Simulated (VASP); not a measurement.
# MoS2 (P6_3/mmc) in VASP: a series of runs

Runs on MoS2. Level: PBE. Tasks: single point, relaxation of shape and atoms at fixed volume.

Everything below comes from runs of VASP 6.6.1. Logs are shortened: lines on timing, memory, paths and dates and some standing lists are left out, and cuts for length are marked.

### Step 1. The cell of the first run

The structure is hexagonal, space group P6_3/mmc (No. 194). Conventional cell: a = 3.185 Å, b = 3.185 Å, c = 15.187 Å, α = 90.00°, β = 90.00°, γ = 120.00°. Within 3.2 Å of Mo (site symmetry -6m2) lie 6 S at 2.41 Å and 6 Mo at 3.18 Å. S (site symmetry 3m) has 3 Mo at 2.41 Å and 7 S at 3.13 to 3.18 Å within 3.2 Å.

### Step 2. Single point, PBE (22.23 Å³/atom)

INCAR

```
PREC     = Accurate       # precision mode
ENCUT    = 520            # plane-wave cutoff, eV
EDIFF    = 1E-7           # SCF threshold, eV
ISMEAR   = 0              # smearing method
SIGMA    = 0.02           # smearing width, eV
LREAL    = F              # projectors in reciprocal space
LASPH    = T              # aspherical terms in the spheres
NELM     = 60             # most SCF steps
ALGO     = Normal         # electronic algorithm
ISIF     = 2              # what is computed and relaxed
LWAVE    = F              # write WAVECAR
LCHARG   = F              # write CHGCAR
GGA      = PE             # functional
NBANDS   = 35             # bands
```

KPOINTS

```
Automatic mesh
0
Gamma
  12 12 2
```

POSCAR

```
MoS2
1.0
    3.1847834143      0.0000000000      0.0000000000
   -1.5923917072      2.7581033424      0.0000000000
    0.0000000000      0.0000000000     15.1865150508
Mo S
2 4
Direct
    0.3333333333      0.6666666667      0.2500000000
    0.6666666667      0.3333333333      0.7500000000
    0.3333333333      0.6666666667      0.6471046287
    0.6666666667      0.3333333333      0.1471046287
    0.3333333333      0.6666666667      0.8528953713
    0.6666666667      0.3333333333      0.3528953713
```

Potentials or basis: VASP PAW PBE potentials, release 64 (Mo_sv, S).

Command:

```bash
> cat potpaw_PBE.64/Mo_sv/POTCAR potpaw_PBE.64/S/POTCAR > POTCAR
> mpirun -np 1 vasp_std > vasp.out
```

OUTCAR:

```text
PREC = Accurate
   ENCUT = 520
   EDIFF = 1E-7
   ISMEAR = 0
   LREAL = F
   LASPH = T
   NELM = 60
   ISIF = 2
   GGA = PE

 ion  position               nearest neighbor table
   1  0.333  0.667  0.250-   4 2.41   6 2.41   4 2.41   6 2.41   4 2.41   6 2.41
   2  0.667  0.333  0.750-   3 2.41   5 2.41   3 2.41   5 2.41   3 2.41   5 2.41
   3  0.333  0.667  0.647-   2 2.41   2 2.41   2 2.41
   4  0.667  0.333  0.147-   1 2.41   1 2.41   1 2.41
   5  0.333  0.667  0.853-   2 2.41   2 2.41   2 2.41
   6  0.667  0.333  0.353-   1 2.41   1 2.41   1 2.41

  LATTYP: Found a hexagonal cell.
 ALAT       =     3.1847834143
 C/A-ratio  =     4.7684608575

  Lattice vectors:

 A1 = (   3.1847834143,   0.0000000000,   0.0000000000)
 A2 = (  -1.5923917072,   2.7581033424,   0.0000000000)
 A3 = (   0.0000000000,   0.0000000000,  15.1865150508)

Analysis of symmetry for initial positions (statically):
=====================================================================
 Subroutine PRICEL returns:
 Original cell was already a primitive cell.

 Routine SETGRP: Setting up the symmetry group for a
 hexagonal supercell.

 Subroutine GETGRP returns: Found 24 space group operations
 (whereof 12 operations were pure point group operations)
 out of a pool of 24 trial point group operations.

The static configuration has the point symmetry D_3d.
 The point group associated with its full space group is D_6h.

Analysis of symmetry for dynamics (positions and initial velocities):
=====================================================================
 Subroutine PRICEL returns:
 Original cell was already a primitive cell.

 Routine SETGRP: Setting up the symmetry group for a
 hexagonal supercell.

 Subroutine GETGRP returns: Found 24 space group operations
 (whereof 12 operations were pure point group operations)
 out of a pool of 24 trial point group operations.

The dynamic configuration has the point symmetry D_3d.
 The point group associated with its full space group is D_6h.

 Subroutine INISYM returns: Found 24 space group operations
 (whereof 12 operations are pure point group operations),
 and found     1 'primitive' translations

----------------------------------------------------------------------------------------

                                     Primitive cell

  volume of cell :     133.3978

  direct lattice vectors                    reciprocal lattice vectors
     3.184783414  0.000000000  0.000000000     0.313993095  0.181283998  0.000000000
    -1.592391707  2.758103342  0.000000000     0.000000000  0.362567995  0.000000000
[... 98 lines left out ...]
   NFREE  =      0    steps in history (QN), initial steepest desc. (CG)
   ISIF   =      2    stress and relaxation
   ISYM   =      2    0-nonsym 1-usesym 2-fastsym
   POTIM  = 0.5000    time-step for ionic-motion
   TEBEG  =    0.0;   TEEND  =   0.0 temperature during run
   PSTRESS=    0.0 pullay stress
   NELECT =      52.0000    total number of electrons
   NUPDOWN=      -1.0000    fix difference up-down
   EMIN   =  10.00;   EMAX   =-10.00  energy-range for DOS
   EFERMI =   0.00;   METHOD = LEGACY
   ISMEAR =     0;   SIGMA  =   0.02  broadening in eV -4-tet -1-fermi 0-gaus
   EFERMI_NEDOS =   21; number of points for ismear=-14 and -15
   IALGO  =     38    algorithm
   IMIX   =      4    mixing-type and parameters
     AMIX     =   0.40;   BMIX     =  1.00
     AMIX_MAG =   1.60;   BMIX_MAG =  1.00
  volume/ion in A,a.u.               =      22.23       150.04
  Fermi-wavevector in a.u.,A,eV,Ry     =   1.195895  2.259914 19.458578  1.430165
  Thomas-Fermi vector in A             =   2.331849
   LORBIT       =      0    0 simple, 1 ext, 2 COOP (PROOUT), +10 PAW based schemes
   GGA     = PE    functional components
   LHFCALC =     F    Hartree Fock is set to
   AEXX    =    0.0000 exact exchange contribution
   IVDW    =     0    specifies the selected vdW correction
   LEPSILON=     F    determine dielectric tensor
   LRPA    =     F    only Hartree local field effects (RPA)
 non-spin polarized calculation
 Gauss-broadening in eV      SIGMA  =   0.02
  energy-cutoff  :      520.00
  volume of cell :      133.40
 maximum number of plane-waves:      3618
 NGX is ok and might be reduce to    24

 number of electron      52.0000001 magnetization

 Free energy of the ion-electron system (eV)
  ---------------------------------------------------
  ext. energy  EPLUGINS =         0.00000000
  ---------------------------------------------------
  free energy    TOTEN  =       -43.71515240 eV

  energy without entropy =      -43.71515240  energy(sigma->0) =      -43.71515240

 E-fermi :   4.7376     XC(G=0):  -9.2632

 val. band max:        4.4909172176   @ k =   0.0000   0.0000   0.0000
 cond. band min:       5.9876812438   @ k =   0.3333   0.3333   0.0000
 fundamental gap:      1.4967640262
 Fermi energy:         4.7376236991

 k-point     1 :       0.0000    0.0000    0.0000
  band No.  band energies     occupation
      1     -56.5462      2.00000
      2     -56.5462      2.00000
      3     -30.6840      2.00000
      4     -30.6840      2.00000
      5     -30.4819      2.00000
      6     -30.4819      2.00000
[... 901 lines left out ...]
     34       8.4039      0.00000
     35      11.6712      0.00000

 [... further k-points ...]

------------------------ aborting loop because EDIFF is reached ----------------------------------------

  FORCE on cell =-STRESS in cart. coord.  units (eV):
  Direction    XX          YY          ZZ          XY          YZ          ZX
  --------------------------------------------------------------------------------------
  -------------------------------------------------------------------------------------
  Total       -0.0618244     -0.0618244     -0.1255764      0.0000000      0.0000000     -0.0000000
  in kB       -0.7425434     -0.7425434     -1.5082387      0.0000000      0.0000000     -0.0000000
  external PRESSURE =      -0.9977752 kB  Pullay stress =       0.0000000 kB

 VOLUME and BASIS-vectors are now :
 -----------------------------------------------------------------------------
  energy-cutoff  :      520.00
  volume of cell :      133.40
      direct lattice vectors                 reciprocal lattice vectors
     3.184783414  0.000000000  0.000000000     0.313993095  0.181283998  0.000000000
    -1.592391707  2.758103342  0.000000000     0.000000000  0.362567995  0.000000000
     0.000000000  0.000000000 15.186515051     0.000000000  0.000000000  0.065847892

 POSITION                                       TOTAL-FORCE (eV/Angst)
 -----------------------------------------------------------------------------------
     -0.00000      1.83874      3.79663         0.000000     -0.000000      0.000000
      1.59239      0.91937     11.38989        -0.000000      0.000000      0.000000
     -0.00000      1.83874      9.82726         0.000000      0.000000      0.009048
      1.59239      0.91937      2.23401        -0.000000      0.000000      0.009048
     -0.00000      1.83874     12.95251         0.000000     -0.000000     -0.009048
      1.59239      0.91937      5.35925        -0.000000     -0.000000     -0.009048
 -----------------------------------------------------------------------------------
    total drift:                               -0.000000      0.000000     -0.000000

  FREE ENERGIE OF THE ION-ELECTRON SYSTEM (eV)
  ---------------------------------------------------
  free  energy   TOTEN  =       -43.7151523983 eV

  energy  without entropy=      -43.7151523983  energy(sigma->0) =      -43.71515240
```

stdout:

```text
POSCAR found type information on POSCAR MoS
 POSCAR found :  2 types and       6 ions
 scaLAPACK will be used
 LDA part: xc-table for (Slater+PW92), standard interpolation
 POSCAR, INCAR and KPOINTS ok, starting setup
 FFT: planning ... GRIDC
 FFT: planning ... GRID_SOFT
 FFT: planning ... GRID
 WAVECAR not read
 entering main loop
```

Wall time 72 s (1 thread of Intel Xeon 6975P-C (Granite Rapids), shared host); peak memory 0.31 GiB.

Results:

```yaml
Free_energy: -43.7152 eV
Pressure: -0.1 GPa
Largest_force: 0.009 eV/Å
Band_gap_on_the_k_mesh: 1.50 eV (least direct gap 1.67 eV)
```

Forces in eV/Å, atoms in the order of the input:
```
Mo   0.000  0.000  0.000
Mo   0.000  0.000  0.000
S    0.000  0.000  0.009
S    0.000  0.000  0.009
S    0.000  0.000 -0.009
S    0.000  0.000 -0.009
```

Caveat: this functional lacks dispersion, which binds layers or chains, so the pressure and a relaxed spacing across them are unreliable.

### Step 3. Relaxation of shape and atoms at fixed volume, PBE (22.88 Å³/atom)

This run uses another cell than the first one, of 22.88 Å³/atom.

INCAR

```
SYSTEM = MoS2
ALGO = Normal ; EDIFF = 1E-7
EDIFFG = -0.01 ; ENCUT = 600
GGA = PE ; IBRION = 2
ISIF = 4 ; ISMEAR = 0
LASPH = .True. ; LCHARG = .False.
LREAL = .False. ; LWAVE = .False.
NELM = 100 ; NSW = 50
PREC = Accurate ; SIGMA = 0.02
```

KPOINTS

```
k-points
0
Gamma
  12 12 2
  0 0 0
```

POSCAR, as its differences from that of step 2:

```diff
@@ -2,5 +2,5 @@
 1.0
-    3.1847834143      0.0000000000      0.0000000000
-   -1.5923917072      2.7581033424      0.0000000000
-    0.0000000000      0.0000000000     15.1865150508
+    3.2154082105      0.0000000000      0.0000000000
+   -1.6077041053      2.7846251938      0.0000000000
+    0.0000000000      0.0000000000     15.3325481925
 Mo S
```

Potentials or basis: VASP PAW PBE potentials, release 64 (Mo_sv, S).

Command:

```bash
> cat potpaw_PBE.64/Mo_sv/POTCAR potpaw_PBE.64/S/POTCAR > POTCAR
> mpirun -np 1 vasp_std > vasp.out
```

It took 28 min on 1 thread of Oxide Virtual Turin-like, shared host; peak memory 0.38 GiB.

It converged, with:

| Item | Value |
| --- | --- |
| Free energy | -43.7156 eV |
| Energy gained by relaxing | 6.5 meV/atom |
| Ionic steps | 8 |
| Pressure after relaxing | -0.1 GPa |
| Band gap on the k mesh | 1.52 eV (least direct gap 1.67 eV) |

The path:
```
step  energy change (eV)  largest force (eV/Å)  pressure (GPa)  volume (Å³)
   1              0.0000                0.4528           -3.21       137.28
   2             -0.0207                0.0391           -1.64       137.28
   3             -0.0207                0.0275           -1.60       137.28
   4             -0.0329                0.0103           -0.95       137.28
   5             -0.0391                0.0168           -0.02       137.28
   6             -0.0391                0.0158           -0.05       137.28
   7             -0.0391                0.0151           -0.16       137.28
   8             -0.0391                0.0002           -0.11       137.28
```

Final structure:
```
CELL_PARAMETERS angstrom
3.18576 0.00000 0.00000
-1.59288 2.75895 0.00000
0.00000 0.00000 15.61922
ATOMIC_POSITIONS crystal
Mo 0.33333 0.66667 0.25000
Mo 0.66667 0.33333 0.75000
S 0.33333 0.66667 0.65001
S 0.66667 0.33333 0.15001
S 0.33333 0.66667 0.84999
S 0.66667 0.33333 0.34999
```

Levels at points of the mesh, in eV from the valence-band top:
```
           k point  band 24  band 25  band 26  band 27  band 28  band 29
(0.00, 0.00, 0.00)    -1.64    -0.27     0.00     2.62     2.62     2.62
(0.50, 0.00, 0.00)    -1.12    -0.77    -0.77     2.10     2.10     2.59
(0.00, 0.00, 0.50)    -1.64    -0.12    -0.12     2.62     2.62     2.62
(0.50, 0.00, 0.50)    -1.12    -0.77    -0.77     2.10     2.10     2.61
```

Caveat: this functional lacks dispersion, which binds layers or chains, so the pressure and a relaxed spacing across them are unreliable. A k mesh can miss the band edges.
